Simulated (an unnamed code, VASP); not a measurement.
## BaS: VASP beside the unnamed code

```
CELL_PARAMETERS angstrom
0.00000 3.17550 3.22598
3.17550 0.00000 3.22598
3.17550 3.17550 0.00000
ATOMIC_POSITIONS crystal
Ba 0.00000 0.00000 0.00000
S 0.50000 0.50000 0.50000
```

Change from the starting cell: epitaxial_xy strain -1.1%.

Alike in both runs: task single point; functional PBE; k mesh 8 × 8 × 8; occupations fermi-dirac, width 0.02 eV; no spin polarisation.

```csv
,VASP,unnamed code
version,VASP 6.6.1,unnamed code
potentials or method,"VASP PAW PBE potentials, release 64 (Ba_sv, S)","plane waves, PAW"
plane-wave cutoff (eV),520,420
valence electrons in the cell,16,16
```

```csv
,VASP,unnamed code,unnamed code less VASP
gap on the k mesh at the Fermi level (eV),2.08,2.19,+0.101
pressure (GPa),1.5,0.9,-0.60
"traceless stress, the component that is largest in VASP (GPa)",-0.90,-0.82,+0.081
```

With one functional, cell and mesh, what is left measures potentials, basis and numerics.

Spin-orbit coupling is off throughout.

Cost of the runs:

|  | VASP | unnamed code |
| --- | --- | --- |
| wall time | not given | 1.5 s |
| run on | 1 core | 4 threads |
| processor | Intel Xeon Platinum 8259CL (Skylake/Cascade Lake) | not recorded |
| launch command | `mpirun -np 1 vasp_std > vasp.out` | `dft run input.yaml --threads 4 --pin off --max-ram 3686MiB --backend cpu --events-out ev --progress --plain --runs-dir out` |

Each run was timed once on a shared host, so it is rough. A time includes anything else that the run computed. The unnamed code was a development build. These times show the scale of the cost.
